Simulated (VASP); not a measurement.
Wanted: the native input for a VASP 6.6.1 run.

```
Task                   : single point
Functional             : LDA
Potentials or basis    : VASP PAW LDA potentials, release 64 (Bi_d, Au)
Cutoff                 : 520 eV
k mesh                 : 6 × 6 × 6
Occupations            : tetrahedron
Spin                   : no spin polarisation
Dipole correction      : no
Further INCAR settings : ALGO = Normal; EDIFF = 1e-06; NBANDS = 46
```

The structure of BiAu2 lies in POSCAR:

```
BiAu2
1.0
    0.0000000000      3.9498070000      3.9498070000
    3.9498070000      0.0000000000      3.9498070000
    3.9498070000      3.9498070000      0.0000000000
Bi Au
2 4
Direct
    0.0000000000      0.0000000000      0.0000000000
    0.2500000000      0.2500000000      0.2500000000
    0.6250000000      0.6250000000      0.6250000000
    0.1250000000      0.6250000000      0.6250000000
    0.6250000000      0.6250000000      0.1250000000
    0.6250000000      0.1250000000      0.6250000000
```

These files were run (other wordings do the same):

INCAR

```
PREC     = Accurate       # precision mode
ENCUT    = 520            # plane-wave cutoff, eV
EDIFF    = 1E-6           # SCF threshold, eV
ISMEAR   = -5             # smearing method
SIGMA    = 0.1            # smearing width, eV
LREAL    = False          # projectors in reciprocal space
LASPH    = True           # aspherical terms in the spheres
NELM     = 80             # most SCF steps
ALGO     = Normal         # electronic algorithm
ISIF     = 2              # what is computed and relaxed
LWAVE    = False          # write WAVECAR
LCHARG   = False          # write CHGCAR
NBANDS   = 46             # bands
```

KPOINTS

```
Automatic mesh
0
Gamma
  6 6 6
```

Potentials or basis: VASP PAW LDA potentials, release 64 (Bi_d, Au).

The run is started by

```console
$ cat potpaw_LDA.64/Bi_d/POTCAR potpaw_LDA.64/Au/POTCAR > POTCAR
$ mpirun -np 1 vasp_std > vasp.out
```

It gave:

```
Pressure               : -0.7 GPa
Band gap on the k mesh : zero (bands 37 and 38 overlap by 1.68 eV)
```

Caveat: spin-orbit coupling is left out, which moves the levels of the heavy elements; tetrahedron occupations give inexact forces and stress in metals.

Wall time 110 s on 1 thread of Intel(R) Xeon(R) Platinum 8259CL CPU @ 2.50GHz (Skylake/Cascade Lake), on a shared host, peak memory 0.25 GiB.
